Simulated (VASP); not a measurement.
Set up this calculation in VASP 6.6.1, as the native input.

```yaml
Task: relaxation of cell and atoms
Functional: PBE
Potentials_or_basis: VASP PAW PBE potentials, release 64 (Ta_pv, W_sv, N)
Cutoff: 600 eV
k_mesh: 3 × 3 × 3
Occupations: gaussian, width 0.15 eV
Spin: no spin polarisation
Dipole_correction: no
Further_INCAR_settings: ALGO = Normal; EDIFF = 1e-07; IBRION = 2; EDIFFG = -0.08; NSW = 36; ISIF = 3
```

The structure of TaW2N4 lies in POSCAR:

```
TaW2N4
1.0
    4.4500000000      0.0000000000      0.0000000000
    0.0000000000      4.4500000000      0.0000000000
    0.0000000000      0.0000000000      4.4500000000
Ta W N
1 2 4
Direct
    0.5000000000      0.5000000000      0.0000000000
    0.0000000000      0.5000000000      0.5000000000
    0.5000000000      0.0000000000      0.5000000000
    0.5000000000      0.5000000000      0.5000000000
    0.0000000000      0.0000000000      0.5000000000
    0.5000000000      0.0000000000      0.0000000000
    0.0000000000      0.5000000000      0.0000000000
```

One way to write it, as run:

INCAR

```
PREC = Accurate
ENCUT = 600
EDIFF = 1E-7
ISMEAR = 0
SIGMA = 0.15
LREAL = F
LASPH = T
NELM = 120
ALGO = Normal
ISIF = 3
LWAVE = F
LCHARG = F
GGA = PE
IBRION = 2
NSW = 36
EDIFFG = -0.08
GGA_COMPAT = F
NELMIN = 4
```

KPOINTS

```
regular mesh
0
Gamma
  3 3 3
```

Potentials or basis: VASP PAW PBE potentials, release 64 (Ta_pv, W_sv, N).

Launch:

```console
$ cat potpaw_PBE.64/Ta_pv/POTCAR potpaw_PBE.64/W_sv/POTCAR potpaw_PBE.64/N/POTCAR > POTCAR
$ mpirun -np 1 vasp_std > vasp.out
```

Results of the run:

```
Relaxed volume                        : 10.96 Å³/atom
Relaxed cell                          : a = 4.258 Å, b = 4.258 Å, c = 4.229 Å, α = 90.00°, β = 90.00°, γ = 90.00°
Space group after relaxing (to 0.1 Å) : P4/mmm (No. 123)
Pressure after relaxing               : 0.0 GPa
Band gap on the k mesh                : zero (an odd number of electrons rules out a gap without spin polarisation)
```

Caveat: the k points lie up to 0.50 Å⁻¹ apart in the final cell, too coarse for converged energies and pressures of a metal; spin-orbit coupling is left out, which moves the levels of the heavy elements; an odd number of electrons without spin polarisation forces a metal; a magnetic or distorted state may lie lower.

Wall time 110 s on 1 thread of Intel(R) Xeon(R) Processor (Emerald Rapids) (shared host), peak memory 0.23 GiB.
